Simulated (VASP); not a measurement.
# Nb16H (a cell with a defect) in VASP: a series of runs

Nb16H (a cell with a defect) is run at these levels: PBE+D3(BJ); tasks: single point.

Everything below comes from runs of VASP 6.6.1. Logs are shortened: lines on timing, memory, paths and dates and some standing lists are left out, and cuts for length are marked.

### 1 The cell of the first run

The cell holds a defect, 17 atoms: a = 6.600 Å, b = 6.600 Å, c = 6.600 Å, α = 90.00°, β = 90.00°, γ = 90.00°.

### 2 Single point, PBE+D3(BJ)

File INCAR:

```
  PREC = Accurate
  ENCUT = 520
  EDIFF = 1E-6
  ISMEAR = 0
  SIGMA = 0.05
  LREAL = Auto
  LASPH = True
  NELM = 100
  ALGO = Normal
  ISIF = 2
  LWAVE = False
  LCHARG = False
  GGA = PE
  IVDW = 12
  NBANDS = 118
```

File KPOINTS:

```
Automatic mesh
0
Gamma
  3 3 3
```

File POSCAR:

```
Nb16H
1.0
    6.6000000000      0.0000000000      0.0000000000
    0.0000000000      6.6000000000      0.0000000000
    0.0000000000      0.0000000000      6.6000000000
Nb H
16 1
Direct
   -0.0004363921     -0.0003783726     -0.0001263406
    0.5011596277     -0.0003807695     -0.0001256063
   -0.0057368209      0.4941536802     -0.0001257781
    0.0003422707      0.0020777944      0.4998760197
    0.2503648027      0.2497040996      0.2506740367
    0.5065239074      0.4941171868     -0.0001217620
    0.5003661446      0.0020744615      0.4998757350
    0.7503768245      0.2472496883      0.2499009709
    0.0004113261      0.5012596242      0.4998794292
    0.2503662655      0.7551748777      0.2559764848
    0.2503647075      0.2497007856      0.7490753101
    0.5003240887      0.5012480347      0.4998787610
    0.7503642867      0.7480711377      0.2498339715
    0.7503772423      0.2472527832      0.7498597066
    0.2503631706      0.7551786960      0.7437635559
    0.7503640961      0.7480743600      0.7499183012
    0.2504470520      0.6245588321     -0.0001329956
```

Potentials or basis: VASP PAW PBE potentials, release 64 (Nb_sv, H).

On the command line:

```
$ cat potpaw_PBE.64/Nb_sv/POTCAR potpaw_PBE.64/H/POTCAR > POTCAR
$ mpirun -np 1 vasp_std > vasp.out
```

OUTCAR:

```text
PREC = Accurate
   ENCUT = 520
   EDIFF = 1E-6
   ISMEAR = 0
   LREAL = Auto
   LASPH = True
   NELM = 100
   ISIF = 2
   GGA = PE
   IVDW = 12
 IVDW          = 12

 ion  position               nearest neighbor table
   1  1.000  1.000  1.000-  14 2.85   8 2.85  16 2.86  13 2.86  10 2.86  15 2.86  11 2.86   5 2.86

   2  0.501  1.000  1.000-  14 2.85   8 2.85  16 2.86  13 2.86  10 2.86  15 2.86  11 2.86   5 2.86

   3  0.994  0.494  1.000-  17 1.90  14 2.82   8 2.82  16 2.85  13 2.85   5 2.86  11 2.86  10 2.95
                            15 2.95
   4  0.000  0.002  0.500-  15 2.82  10 2.82   8 2.84  14 2.84  11 2.85   5 2.85  16 2.87  13 2.87

   5  0.250  0.250  0.251-   7 2.85   4 2.85  12 2.86   9 2.86   3 2.86   6 2.86   2 2.86   1 2.86

   6  0.507  0.494  1.000-  17 1.90  14 2.82   8 2.82  13 2.85  16 2.85   5 2.86  11 2.86  10 2.95
                            15 2.95
   7  0.500  0.002  0.500-  15 2.82  10 2.82   8 2.84  14 2.84  11 2.85   5 2.85  16 2.87  13 2.87

   8  0.750  0.247  0.250-   6 2.82   3 2.82   4 2.84   7 2.84   1 2.85   2 2.85   9 2.87  12 2.87

   9  0.000  0.501  0.500-  16 2.85  13 2.85  15 2.85  10 2.85  11 2.86   5 2.86  14 2.87   8 2.87

  10  0.250  0.755  0.256-  17 1.90   7 2.82   4 2.82   9 2.85  12 2.85   2 2.86   1 2.86   3 2.95
                             6 2.95
  11  0.250  0.250  0.749-   7 2.85   4 2.85  12 2.86   9 2.86   3 2.86   6 2.86   2 2.86   1 2.86

  12  0.500  0.501  0.500-  16 2.85  13 2.85  15 2.85  10 2.85  11 2.86   5 2.86   8 2.87  14 2.87

  13  0.750  0.748  0.250-   9 2.85  12 2.85   6 2.85   3 2.85   1 2.86   2 2.86   4 2.87   7 2.87

  14  0.750  0.247  0.750-   6 2.82   3 2.82   4 2.84   7 2.84   1 2.85   2 2.85   9 2.87  12 2.87

  15  0.250  0.755  0.744-  17 1.90   7 2.82   4 2.82   9 2.85  12 2.85   2 2.86   1 2.86   3 2.95
                             6 2.95
  16  0.750  0.748  0.750-   9 2.85  12 2.85   6 2.85   3 2.85   1 2.86   2 2.86   4 2.87   7 2.87

  17  0.250  0.625  1.000-   6 1.90   3 1.90  15 1.90  10 1.90

  LATTYP: Found a simple cubic cell.
 ALAT       =     6.6000000000

  Lattice vectors:

 A1 = (   6.6000000000,   0.0000000000,   0.0000000000)
 A2 = (   0.0000000000,   6.6000000000,   0.0000000000)
 A3 = (   0.0000000000,   0.0000000000,   6.6000000000)

Analysis of symmetry for initial positions (statically):
=====================================================================
 Subroutine PRICEL returns:
 Original cell was already a primitive cell.

 Routine SETGRP: Setting up the symmetry group for a
 simple cubic supercell.

 Subroutine GETGRP returns: Found  1 space group operations
 (whereof  1 operations were pure point group operations)
 out of a pool of 48 trial point group operations.

The static configuration has the point symmetry C_1 .

Analysis of symmetry for dynamics (positions and initial velocities):
=====================================================================
 Subroutine PRICEL returns:
 Original cell was already a primitive cell.

 Routine SETGRP: Setting up the symmetry group for a
 simple cubic supercell.

 Subroutine GETGRP returns: Found  1 space group operations
 (whereof  1 operations were pure point group operations)
 out of a pool of 48 trial point group operations.

The dynamic configuration has the point symmetry C_1 .

 Subroutine INISYM returns: Found  1 space group operations
 (whereof  1 operations are pure point group operations),
 and found     1 'primitive' translations

----------------------------------------------------------------------------------------

                                     Primitive cell

  volume of cell :     287.4960

  direct lattice vectors                    reciprocal lattice vectors
     6.600000000  0.000000000  0.000000000     0.151515152  0.000000000  0.000000000
     0.000000000  6.600000000  0.000000000     0.000000000  0.151515152  0.000000000
     0.000000000  0.000000000  6.600000000     0.000000000  0.000000000  0.151515152

  length of vectors
     6.600000000  6.600000000  6.600000000     0.151515152  0.151515152  0.151515152

  position of ions in fractional coordinates (direct lattice)
     0.999563608  0.999621627  0.999873659
     0.501159628  0.999619231  0.999874394
     0.994263179  0.494153680  0.999874222
     0.000342271  0.002077794  0.499876020
     0.250364803  0.249704100  0.250674037
     0.506523907  0.494117187  0.999878238
[... 9 lines left out ...]
     0.750364096  0.748074360  0.749918301
     0.250447052  0.624558832  0.999867004

  ion indices of the primitive-cell ions
   primitive index   ion index
                 1           1
                 2           2
                 3           3
                 4           4
                 5           5
                 6           6
[... 9 lines left out ...]
                16          16
                17          17

----------------------------------------------------------------------------------------

 KPOINTS: Automatic mesh

Automatic generation of k-mesh.
 Grid dimensions read from file:
 generate k-points for:    3    3    3

 Generating k-lattice:

  Cartesian coordinates                     Fractional coordinates (reciprocal lattice)
     0.050505051  0.000000000  0.000000000     0.333333333  0.000000000  0.000000000
     0.000000000  0.050505051  0.000000000     0.000000000  0.333333333  0.000000000
     0.000000000  0.000000000  0.050505051     0.000000000  0.000000000  0.333333333

  Length of vectors
     0.050505051  0.050505051  0.050505051

  Shift w.r.t. Gamma in fractional coordinates (k-lattice)
     0.000000000  0.000000000  0.000000000

 Subroutine IBZKPT returns following result:
 ===========================================

 Found     14 irreducible k-points:

 Following reciprocal coordinates:
            Coordinates               Weight
  0.000000  0.000000  0.000000      1.000000
  0.333333  0.000000  0.000000      2.000000
  0.000000  0.333333  0.000000      2.000000
  0.000000  0.000000  0.333333      2.000000
  0.333333  0.333333  0.000000      2.000000
  0.000000  0.333333  0.333333      2.000000
  0.333333  0.000000  0.333333      2.000000
 -0.333333  0.333333  0.000000      2.000000
 -0.333333  0.000000  0.333333      2.000000
  0.000000 -0.333333  0.333333      2.000000
  0.333333  0.333333  0.333333      2.000000
 -0.333333  0.333333  0.333333      2.000000
 -0.333333 -0.333333  0.333333      2.000000
  0.333333 -0.333333  0.333333      2.000000
   k-points           NKPTS =     14   k-points in BZ     NKDIM =     14   number of bands    NBANDS=    118
   number of dos      NEDOS =    301   number of ions     NIONS =     17
   total plane-waves  NPLWV = 125000
   dimension x,y,z NGX =    50 NGY =   50 NGZ =   50
   dimension x,y,z NGXF=   100 NGYF=  100 NGZF=  100
   ions per type =              16   1
   NGX,Y,Z   is equivalent  to a cutoff of  12.59, 12.59, 12.59 a.u.
   NGXF,Y,Z  is equivalent  to a cutoff of  25.19, 25.19, 25.19 a.u.
 SYSTEM =  unknown system
   PREC   = accura    normal or accurate (medium, high low for compatibility)
   ISTART =      0    job   : 0-new  1-cont  2-samecut
   ICHARG =      2    charge: 1-file 2-atom 10-const
   ISPIN  =      1    spin polarized calculation?
   LNONCOLLINEAR =      F non collinear calculations
   LSORBIT =      F    spin-orbit coupling
   LASPH  =      T    aspherical Exc in radial PAW
   ENCUT  =  520.0 eV  38.22 Ry    6.18 a.u.  12.27 12.27 12.27*2*pi/ulx,y,z
   NELM   =    100;   NELMIN=  2; NELMDL= -5     # of ELM steps
   EDIFF  = 0.1E-05   stopping-criterion for ELM
   LREAL  =      T    real-space projection
   EDIFFG = 0.1E-04   stopping-criterion for IOM
   NSW    =      0    number of steps for IOM
   IBRION =     -1    ionic relax: 0-MD 1-quasi-New 2-CG
   NFREE  =      0    steps in history (QN), initial steepest desc. (CG)
   ISIF   =      2    stress and relaxation
   ISYM   =      2    0-nonsym 1-usesym 2-fastsym
   POTIM  = 0.5000    time-step for ionic-motion
   TEBEG  =    0.0;   TEEND  =   0.0 temperature during run
   PSTRESS=    0.0 pullay stress
   NELECT =     209.0000    total number of electrons
   NUPDOWN=      -1.0000    fix difference up-down
   EMIN   =  10.00;   EMAX   =-10.00  energy-range for DOS
   EFERMI =   0.00;   METHOD = LEGACY
   ISMEAR =     0;   SIGMA  =   0.05  broadening in eV -4-tet -1-fermi 0-gaus
   EFERMI_NEDOS =   21; number of points for ismear=-14 and -15
   IALGO  =     38    algorithm
   IMIX   =      4    mixing-type and parameters
     AMIX     =   0.40;   BMIX     =  1.00
     AMIX_MAG =   1.60;   BMIX_MAG =  1.00
  volume/ion in A,a.u.               =      16.91       114.12
  Fermi-wavevector in a.u.,A,eV,Ry     =   1.472018  2.781710 29.481589  2.166836
  Thomas-Fermi vector in A             =   2.587083
   LORBIT       =      0    0 simple, 1 ext, 2 COOP (PROOUT), +10 PAW based schemes
   GGA     = PE    functional components
   LHFCALC =     F    Hartree Fock is set to
   AEXX    =    0.0000 exact exchange contribution
   IVDW    =    12    specifies the selected vdW correction
   LEPSILON=     F    determine dielectric tensor
   LRPA    =     F    only Hartree local field effects (RPA)
 non-spin polarized calculation
 Gauss-broadening in eV      SIGMA  =   0.05
  energy-cutoff  :      520.00
  volume of cell :      287.50
 maximum number of plane-waves:      7809
 NGX is ok and might be reduce to    50

 number of electron     209.0000019 magnetization

 Free energy of the ion-electron system (eV)
  ---------------------------------------------------
  ext. energy  EPLUGINS =         0.00000000
  ---------------------------------------------------
  free energy    TOTEN  =      -167.48052667 eV

  energy without entropy =     -167.46788158  energy(sigma->0) =     -167.47420413

 E-fermi :  11.2474     XC(G=0): -12.5427

 val. band max:       11.2296183968   @ k =   0.0000   0.3333   0.0000
 cond. band min:      11.2784094605   @ k =  -0.3333   0.3333   0.0000
 fundamental gap:      0.0487910637
 Fermi energy:        11.2474065498

 k-point     1 :       0.0000    0.0000    0.0000
  band No.  band energies     occupation
      1     -43.0811      2.00000
      2     -42.8957      2.00000
      3     -42.8820      2.00000
      4     -42.8816      2.00000
      5     -42.8607      2.00000
      6     -42.8452      2.00000
[... 108 lines left out ...]
    115      13.5456      0.00000
    116      13.5470      0.00000

 k-point     2 :       0.3333    0.0000    0.0000
  band No.  band energies     occupation
      1     -43.0498      2.00000
      2     -42.9659      2.00000
      3     -42.8818      2.00000
      4     -42.8806      2.00000
      5     -42.8629      2.00000
      6     -42.8522      2.00000
[... 1420 lines left out ...]
 k-point    14 :       0.3333   -0.3333    0.3333
  band No.  band energies     occupation
      1     -42.9984      2.00000
      2     -42.9445      2.00000
      3     -42.9285      2.00000
      4     -42.9241      2.00000
      5     -42.8906      2.00000
      6     -42.8813      2.00000
[... 108 lines left out ...]
    115      13.6728      0.00000
    116      13.7423      0.00000
 [bands above 116 left out]

------------------------ aborting loop because EDIFF is reached ----------------------------------------

 Edisp (eV)  -12.01378

 E8    (eV) :    -5.8008

  FORCE on cell =-STRESS in cart. coord.  units (eV):
  Direction    XX          YY          ZZ          XY          YZ          ZX
  --------------------------------------------------------------------------------------
  -------------------------------------------------------------------------------------
  Total      -8.50287    -8.93303    -8.51071    -0.00367    -0.00010     0.00002
  in kB     -47.38538   -49.78260   -47.42904    -0.02048    -0.00058     0.00012
  external pressure =      -48.20 kB  Pullay stress =        0.00 kB

 VOLUME and BASIS-vectors are now :
 -----------------------------------------------------------------------------
  energy-cutoff  :      520.00
  volume of cell :      287.50
      direct lattice vectors                 reciprocal lattice vectors
     6.600000000  0.000000000  0.000000000     0.151515152  0.000000000  0.000000000
     0.000000000  6.600000000  0.000000000     0.000000000  0.151515152  0.000000000
     0.000000000  0.000000000  6.600000000     0.000000000  0.000000000  0.151515152

 POSITION                                       TOTAL-FORCE (eV/Angst)
 -----------------------------------------------------------------------------------
      6.59712      6.59750      6.59917        -0.000178      0.002250      0.000337
      3.30765      6.59749      6.59917         0.001260      0.002048      0.000175
      6.56214      3.26141      6.59917         0.003370     -0.008262      0.000138
      0.00226      0.01371      3.29918        -0.011767      0.004780     -0.000263
      1.65241      1.64805      1.65445        -0.000179     -0.002899     -0.000184
      3.34306      3.26117      6.59920        -0.002862     -0.007240     -0.000176
[... 9 lines left out ...]
      4.95240      4.93729      4.94946         0.000371     -0.004705     -0.010422
      1.65295      4.12209      6.59912        -0.002132      0.001755      0.000078
 -----------------------------------------------------------------------------------
    total drift:                               -0.000069      0.006938      0.000326

  FREE ENERGIE OF THE ION-ELECTRON SYSTEM (eV)
  ---------------------------------------------------
  free  energy   TOTEN  =      -179.4943027562 eV

  energy  without entropy=     -179.4816576650  energy(sigma->0) =     -179.48798021
```

It took 13 min on 1 thread of Intel Xeon 6975P-C (Granite Rapids), shared host; peak memory 0.52 GiB.

Results:

```yaml
Free_energy: -179.4943 eV
Pressure: -4.8 GPa
Largest_force: 0.013 eV/Å
Band_gap_on_the_k_mesh: zero (an odd number of electrons rules out a gap without spin polarisation)
Dispersion_energy_per_atom: -0.707 eV
```

Forces on the atoms (eV/Å):
```
Nb   0.000  0.002  0.000
Nb   0.001  0.002  0.000
Nb   0.003 -0.008  0.000
Nb  -0.012  0.005  0.000
Nb   0.000 -0.003  0.000
Nb  -0.003 -0.007  0.000
Nb   0.012  0.005  0.000
Nb   0.000 -0.004  0.011
Nb  -0.011  0.005  0.000
Nb   0.000  0.007 -0.003
Nb   0.000 -0.003  0.000
Nb   0.010  0.005  0.000
Nb   0.000 -0.004  0.011
Nb   0.000 -0.004 -0.012
Nb   0.000  0.007  0.003
Nb   0.000 -0.005 -0.010
H   -0.002  0.002  0.000
```

(Part 1 of 2 ends here.)

The gap in the log of VASP goes by the Fermi energy; the results here count the filled bands.